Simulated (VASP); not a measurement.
# PbSe in VASP: further runs

The runs below take PbSe through single point, with PBEsol.

Program: VASP 6.6.1. These are calculated values, not measurements. Logs are shortened: lines on timing, memory, paths and dates and some standing lists are left out, and cuts for length are marked.

### Step 1. The cell of the first run

The cell holds a slab with vacuum, 10 atoms: a = 4.313 Å, b = 4.313 Å, c = 28.198 Å, α = 90.00°, β = 90.00°, γ = 90.00°.

### Step 2. Single point, PBEsol

Contents of INCAR:

```
PREC = Accurate ; ENCUT = 400
EDIFF = 1E-6 ; ISMEAR = 0
SIGMA = 0.05 ; LREAL = False
LASPH = True ; NELM = 120
ALGO = Normal ; ISIF = 2
LWAVE = False ; LCHARG = False
LDIPOL = True ; IDIPOL = 3
DIPOL = 0.5 0.5 0.500 ; GGA = PS
NBANDS = 61 ; GGA_COMPAT = False
NELMDL = -8
```

Contents of KPOINTS:

```
Automatic mesh
0
Gamma
  6 6 1
```

Contents of POSCAR:

```
PbSe
1.0
    4.3127859950      0.0000000000      0.0000000000
    0.0000000000      4.3127859950      0.0000000000
    0.0000000000      0.0000000000     28.1984008900
Pb Se
5 5
Direct
    0.5000000000      0.5000000000      0.2837040310
    0.0000000000      0.0000000000      0.3918520155
    0.5000000000      0.5000000000      0.5000000000
    0.0000000000      0.0000000000      0.6081479845
    0.5000000000      0.5000000000      0.7162959690
    0.0000000000      0.0000000000      0.2837040310
    0.5000000000      0.5000000000      0.3918520155
    0.0000000000      0.0000000000      0.5000000000
    0.5000000000      0.5000000000      0.6081479845
    1.0000000000      0.0000000000      0.7162959690
```

Potentials or basis: VASP PAW PBE potentials, release 64 (Pb_d, Se).

Command:

```console
$ cat potpaw_PBE.64/Pb_d/POTCAR potpaw_PBE.64/Se/POTCAR > POTCAR
$ mpirun -np 1 vasp_std > vasp.out
```

OUTCAR:

```text
PREC = Accurate
   ENCUT = 400
   EDIFF = 1E-6
   ISMEAR = 0
   LREAL = False
   LASPH = True
   NELM = 120
   ISIF = 2
   GGA = PS
   NELMDL = -8

 ion  position               nearest neighbor table
   1  0.500  0.500  0.284-   7 3.05   6 3.05   6 3.05   6 3.05   6 3.05
   2  0.000  0.000  0.392-   6 3.05   8 3.05   7 3.05   7 3.05   7 3.05   7 3.05
   3  0.500  0.500  0.500-   7 3.05   9 3.05   8 3.05   8 3.05   8 3.05   8 3.05
   4  0.000  0.000  0.608-   8 3.05  10 3.05   9 3.05   9 3.05   9 3.05   9 3.05
   5  0.500  0.500  0.716-   9 3.05  10 3.05  10 3.05  10 3.05  10 3.05
   6  0.000  0.000  0.284-   2 3.05   1 3.05   1 3.05   1 3.05   1 3.05
   7  0.500  0.500  0.392-   1 3.05   3 3.05   2 3.05   2 3.05   2 3.05   2 3.05
   8  0.000  0.000  0.500-   2 3.05   4 3.05   3 3.05   3 3.05   3 3.05   3 3.05
   9  0.500  0.500  0.608-   3 3.05   5 3.05   4 3.05   4 3.05   4 3.05   4 3.05
  10  0.000  0.000  0.716-   4 3.05   5 3.05   5 3.05   5 3.05   5 3.05

  LATTYP: Found a simple tetragonal cell.
 ALAT       =     4.3127859950
 C/A-ratio  =     6.5383260200

  Lattice vectors:

 A1 = (   4.3127859950,   0.0000000000,   0.0000000000)
 A2 = (   0.0000000000,   4.3127859950,   0.0000000000)
 A3 = (   0.0000000000,   0.0000000000,  28.1984008900)

Analysis of symmetry for initial positions (statically):
=====================================================================
 Subroutine PRICEL returns:
 Original cell was already a primitive cell.

 Routine SETGRP: Setting up the symmetry group for a
 simple tetragonal supercell.

 Subroutine GETGRP returns: Found 16 space group operations
 (whereof 16 operations were pure point group operations)
 out of a pool of 16 trial point group operations.

The static configuration has the point symmetry D_4h.

Analysis of symmetry for dynamics (positions and initial velocities):
=====================================================================
 Subroutine PRICEL returns:
 Original cell was already a primitive cell.

 Routine SETGRP: Setting up the symmetry group for a
 simple tetragonal supercell.

 Subroutine GETGRP returns: Found 16 space group operations
 (whereof 16 operations were pure point group operations)
 out of a pool of 16 trial point group operations.

The dynamic configuration has the point symmetry D_4h.

 Subroutine INISYM returns: Found 16 space group operations
 (whereof 16 operations are pure point group operations),
 and found     1 'primitive' translations

----------------------------------------------------------------------------------------

                                     Primitive cell

  volume of cell :     524.4937

  direct lattice vectors                    reciprocal lattice vectors
     4.312785995  0.000000000  0.000000000     0.231868681  0.000000000  0.000000000
     0.000000000  4.312785995  0.000000000     0.000000000  0.231868681  0.000000000
     0.000000000  0.000000000 28.198400890     0.000000000  0.000000000  0.035463004

  length of vectors
     4.312785995  4.312785995 28.198400890     0.231868681  0.231868681  0.035463004

  position of ions in fractional coordinates (direct lattice)
     0.500000000  0.500000000  0.283704031
     0.000000000  0.000000000  0.391852015
     0.500000000  0.500000000  0.500000000
     0.000000000  0.000000000  0.608147985
     0.500000000  0.500000000  0.716295969
     0.000000000  0.000000000  0.283704031
     0.500000000  0.500000000  0.391852015
     0.000000000  0.000000000  0.500000000
     0.500000000  0.500000000  0.608147985
     0.000000000  0.000000000  0.716295969

  ion indices of the primitive-cell ions
   primitive index   ion index
                 1           1
                 2           2
                 3           3
                 4           4
                 5           5
                 6           6
                 7           7
                 8           8
                 9           9
                10          10

----------------------------------------------------------------------------------------

 KPOINTS: Automatic mesh

Automatic generation of k-mesh.
 Grid dimensions read from file:
 generate k-points for:    6    6    1

 Generating k-lattice:

  Cartesian coordinates                     Fractional coordinates (reciprocal lattice)
     0.038644780  0.000000000  0.000000000     0.166666667  0.000000000  0.000000000
     0.000000000  0.038644780  0.000000000     0.000000000  0.166666667  0.000000000
     0.000000000  0.000000000  0.035463004     0.000000000  0.000000000  1.000000000

  Length of vectors
     0.038644780  0.038644780  0.035463004

  Shift w.r.t. Gamma in fractional coordinates (k-lattice)
     0.000000000  0.000000000  0.000000000

 Subroutine IBZKPT returns following result:
 ===========================================

 Found     10 irreducible k-points:

 Following reciprocal coordinates:
            Coordinates               Weight
  0.000000  0.000000  0.000000      1.000000
  0.166667  0.000000  0.000000      4.000000
  0.333333  0.000000  0.000000      4.000000
  0.500000  0.000000  0.000000      2.000000
  0.166667  0.166667  0.000000      4.000000
  0.333333  0.166667  0.000000      8.000000
  0.500000  0.166667  0.000000      4.000000
  0.333333  0.333333  0.000000      4.000000
  0.500000  0.333333  0.000000      4.000000
  0.500000  0.500000  0.000000      1.000000
   k-points           NKPTS =     10   k-points in BZ     NKDIM =     10   number of bands    NBANDS=     61
   number of dos      NEDOS =    301   number of ions     NIONS =     10
   total plane-waves  NPLWV = 150528
   dimension x,y,z NGX =    28 NGY =   28 NGZ =  192
   dimension x,y,z NGXF=    56 NGYF=   56 NGZF=  384
   ions per type =               5   5
   NGX,Y,Z   is equivalent  to a cutoff of  10.79, 10.79, 11.32 a.u.
   NGXF,Y,Z  is equivalent  to a cutoff of  21.59, 21.59, 22.64 a.u.
 SYSTEM =  unknown system
   PREC   = accura    normal or accurate (medium, high low for compatibility)
   ISTART =      0    job   : 0-new  1-cont  2-samecut
   ICHARG =      2    charge: 1-file 2-atom 10-const
   ISPIN  =      1    spin polarized calculation?
   LNONCOLLINEAR =      F non collinear calculations
   LSORBIT =      F    spin-orbit coupling
   LASPH  =      T    aspherical Exc in radial PAW
   ENCUT  =  400.0 eV  29.40 Ry    5.42 a.u.   7.03  7.03 45.98*2*pi/ulx,y,z
   NELM   =    120;   NELMIN=  2; NELMDL= -8     # of ELM steps
   EDIFF  = 0.1E-05   stopping-criterion for ELM
   LREAL  =      F    real-space projection
   EDIFFG = 0.1E-04   stopping-criterion for IOM
   NSW    =      0    number of steps for IOM
   IBRION =     -1    ionic relax: 0-MD 1-quasi-New 2-CG
   NFREE  =      0    steps in history (QN), initial steepest desc. (CG)
   ISIF   =      2    stress and relaxation
   ISYM   =      2    0-nonsym 1-usesym 2-fastsym
   POTIM  = 0.5000    time-step for ionic-motion
   TEBEG  =    0.0;   TEEND  =   0.0 temperature during run
   PSTRESS=    0.0 pullay stress
   NELECT =     100.0000    total number of electrons
   NUPDOWN=      -1.0000    fix difference up-down
   EMIN   =  10.00;   EMAX   =-10.00  energy-range for DOS
   EFERMI =   0.00;   METHOD = LEGACY
   ISMEAR =     0;   SIGMA  =   0.05  broadening in eV -4-tet -1-fermi 0-gaus
   EFERMI_NEDOS =   21; number of points for ismear=-14 and -15
   IALGO  =     38    algorithm
   IMIX   =      4    mixing-type and parameters
     AMIX     =   0.40;   BMIX     =  1.00
     AMIX_MAG =   1.60;   BMIX_MAG =  1.00
  volume/ion in A,a.u.               =      52.45       353.95
  Fermi-wavevector in a.u.,A,eV,Ry     =   0.942240  1.780575 12.079465  0.887816
  Thomas-Fermi vector in A             =   2.069830
   LORBIT       =      0    0 simple, 1 ext, 2 COOP (PROOUT), +10 PAW based schemes
   GGA     = PS    functional components
   LHFCALC =     F    Hartree Fock is set to
   AEXX    =    0.0000 exact exchange contribution
   IVDW    =     0    specifies the selected vdW correction
   LEPSILON=     F    determine dielectric tensor
   LRPA    =     F    only Hartree local field effects (RPA)
 non-spin polarized calculation
 Gauss-broadening in eV      SIGMA  =   0.05
  energy-cutoff  :      400.00
  volume of cell :      524.49
 maximum number of plane-waves:      9562
   NGX = 15   NGY = 15   NGZ = 91

 number of electron     100.0000000 magnetization

 dipolmoment           0.000000      0.000000      0.000000 electrons x Angstroem

 number of electron      99.9999996 magnetization

 dipolmoment           0.000000      0.000000     -0.000000 electrons x Angstroem

 Free energy of the ion-electron system (eV)
  ---------------------------------------------------
  ext. energy  EPLUGINS =         0.00000000
  ---------------------------------------------------
  free energy    TOTEN  =       -43.88408295 eV

  energy without entropy =      -43.88408295  energy(sigma->0) =      -43.88408295

 E-fermi :   0.8249     XC(G=0):  -5.7033

 val. band max:        0.5960272073   @ k =   0.5000   0.0000   0.0000
 cond. band min:       1.2052904279   @ k =   0.5000   0.0000   0.0000
 fundamental gap:      0.6092632206
 Fermi energy:         0.8249499570

 k-point     1 :       0.0000    0.0000    0.0000
  band No.  band energies     occupation
      1     -16.1849      2.00000
      2     -16.1783      2.00000
      3     -16.1508      2.00000
      4     -16.0865      2.00000
      5     -16.0865      2.00000
      6     -16.0865      2.00000
[... 53 lines left out ...]
     60       5.4002      0.00000
     61       5.4071      0.00000

 k-point     2 :       0.1667    0.0000    0.0000
  band No.  band energies     occupation
      1     -16.1745      2.00000
      2     -16.1694      2.00000
      3     -16.1413      2.00000
      4     -16.0893      2.00000
      5     -16.0893      2.00000
      6     -16.0863      2.00000
[... 510 lines left out ...]
      5     -16.1313      2.00000
      6     -16.1046      2.00000
[... 53 lines left out ...]
     60       5.7568      0.00000
     61       5.7568      0.00000

------------------------ aborting loop because EDIFF is reached ----------------------------------------

 vacuum level on the upper side and lower side of the slab       (xc-potential included)        -0.093        -0.093

  FORCE on cell =-STRESS in cart. coord.  units (eV):
  Direction    XX          YY          ZZ          XY          YZ          ZX
  --------------------------------------------------------------------------------------
  -------------------------------------------------------------------------------------
  Total       -1.2628782     -1.2628782     -3.1567786      0.0000000      0.0000000      0.0000000
  in kB       -3.8577294     -3.8577294     -9.6430499      0.0000000      0.0000000      0.0000000
  external PRESSURE =      -5.7861696 kB  Pullay stress =       0.0000000 kB

 VOLUME and BASIS-vectors are now :
 -----------------------------------------------------------------------------
  energy-cutoff  :      400.00
  volume of cell :      524.49
      direct lattice vectors                 reciprocal lattice vectors
     4.312785995  0.000000000  0.000000000     0.231868681  0.000000000  0.000000000
     0.000000000  4.312785995  0.000000000     0.000000000  0.231868681  0.000000000
     0.000000000  0.000000000 28.198400890     0.000000000  0.000000000  0.035463004

 POSITION                                       TOTAL-FORCE (eV/Angst)
 -----------------------------------------------------------------------------------
      2.15639      2.15639      8.00000         0.000000      0.000000      0.402239
      0.00000      0.00000     11.04960        -0.000000     -0.000000     -0.317317
      2.15639      2.15639     14.09920        -0.000000     -0.000000      0.000000
      0.00000      0.00000     17.14880        -0.000000     -0.000000      0.317317
      2.15639      2.15639     20.19840        -0.000000      0.000000     -0.402239
      0.00000      0.00000      8.00000        -0.000000     -0.000000      0.164048
      2.15639      2.15639     11.04960        -0.000000     -0.000000     -0.316887
      0.00000      0.00000     14.09920        -0.000000     -0.000000      0.000000
      2.15639      2.15639     17.14880        -0.000000     -0.000000      0.316887
      0.00000      0.00000     20.19840        -0.000000     -0.000000     -0.164048
 -----------------------------------------------------------------------------------
    total drift:                                0.000000      0.000000      0.000000

  FREE ENERGIE OF THE ION-ELECTRON SYSTEM (eV)
  ---------------------------------------------------
  free  energy   TOTEN  =       -43.8840829470 eV

  energy  without entropy=      -43.8840829470  energy(sigma->0) =      -43.88408295

 vacuum level on the upper side and lower side of the slab         4.897         4.897
```

Run time: 4.6 min. Hardware: 1 thread of Oxide Virtual Turin-like, shared host; peak memory 0.45 GiB.

Results:

* Free energy: -43.8841 eV
* Largest force: 0.402 eV/Å
* Band gap on the k mesh: 0.61 eV

Forces on the atoms (eV/Å):
```
Pb   0.000  0.000  0.402
Pb   0.000  0.000 -0.317
Pb   0.000  0.000  0.000
Pb   0.000  0.000  0.317
Pb   0.000  0.000 -0.402
Se   0.000  0.000  0.164
Se   0.000  0.000 -0.317
Se   0.000  0.000  0.000
Se   0.000  0.000  0.317
Se   0.000  0.000 -0.164
```

Caveat: the PAW data sets were made with another functional, which shifts forces and pressure a little; spin-orbit coupling is left out, which moves the levels of the heavy elements.

### Step 3. Single point, PBEsol

Contents of INCAR:

```
SYSTEM = PbSe
PREC = Accurate ; ENCUT = 400
EDIFF = 1E-6 ; ISMEAR = 0
SIGMA = 0.05 ; LREAL = .FALSE.
LASPH = .TRUE. ; NELM = 120
ALGO = Normal ; ISIF = 2
LWAVE = .FALSE. ; LCHARG = .FALSE.
LDIPOL = .TRUE. ; IDIPOL = 3
DIPOL = 0.5 0.5 0.500 ; GGA = PS
NBANDS = 61 ; GGA_COMPAT = .FALSE.
NELMDL = -8
```

Contents of KPOINTS:

```
Automatic mesh
0
G
  6 6 1
  0 0 0
```

Contents of POSCAR:

```
PbSe
1.0
    4.3127859950      0.0000000000      0.0000000000
    0.0000000000      4.3127859950      0.0000000000
    0.0000000000      0.0000000000     28.1984008900
Pb Se
5 5
Direct
    0.5000000000      0.5000000000      0.2882316449
    0.0000000000      0.0000000000      0.3895511230
    0.5000000000      0.5000000000      0.4999966477
    0.0000000000      0.0000000000      0.6104440733
    0.5000000000      0.5000000000      0.7117675950
    0.0000000000      0.0000000000      0.2858335081
    0.5000000000      0.5000000000      0.3905277895
    0.0000000000      0.0000000000      0.5000034175
    0.5000000000      0.5000000000      0.6094758729
    1.0000000000      0.0000000000      0.7141683280
```

Potentials or basis: VASP PAW PBE potentials, release 64 (Pb_d, Se).

Command:

```console
$ cat potpaw_PBE.64/Pb_d/POTCAR potpaw_PBE.64/Se/POTCAR > POTCAR
$ mpirun -np 1 vasp_std > vasp.out
```

Run time: 5 min. Hardware: 1 thread of Oxide Virtual Turin-like, shared host; peak memory 0.45 GiB.

It converged, with:

```
Free energy            : -43.9871 eV
Largest force          : 0.010 eV/Å
Band gap on the k mesh : 0.63 eV
```

Forces on the atoms (eV/Å):
```
Pb   0.000  0.000 -0.004
Pb   0.000  0.000  0.002
Pb   0.000  0.000  0.000
Pb   0.000  0.000 -0.002
Pb   0.000  0.000  0.004
Se   0.000  0.000 -0.010
Se   0.000  0.000  0.008
Se   0.000  0.000  0.000
Se   0.000  0.000 -0.008
Se   0.000  0.000  0.010
```

Levels at points of the mesh, in eV from the valence-band top:
```tsv
k point	band 46	band 47	band 48	band 49	band 50	band 51	band 52	band 53	band 54	band 55
(0.00, 0.00, 0.00)	-1.75	-1.75	-1.57	-1.36	-0.76	1.96	2.52	3.25	3.83	4.10
(0.50, 0.00, 0.00)	-0.53	-0.46	-0.22	-0.04	0.00	0.63	0.72	1.20	1.31	1.48
(0.50, 0.50, 0.00)	-2.75	-2.61	-1.73	-1.58	-0.56	1.94	3.25	3.35	3.97	3.97
```

Caveat: the PAW data sets were made with another functional, which shifts forces and pressure a little; spin-orbit coupling is left out, which moves the levels of the heavy elements.
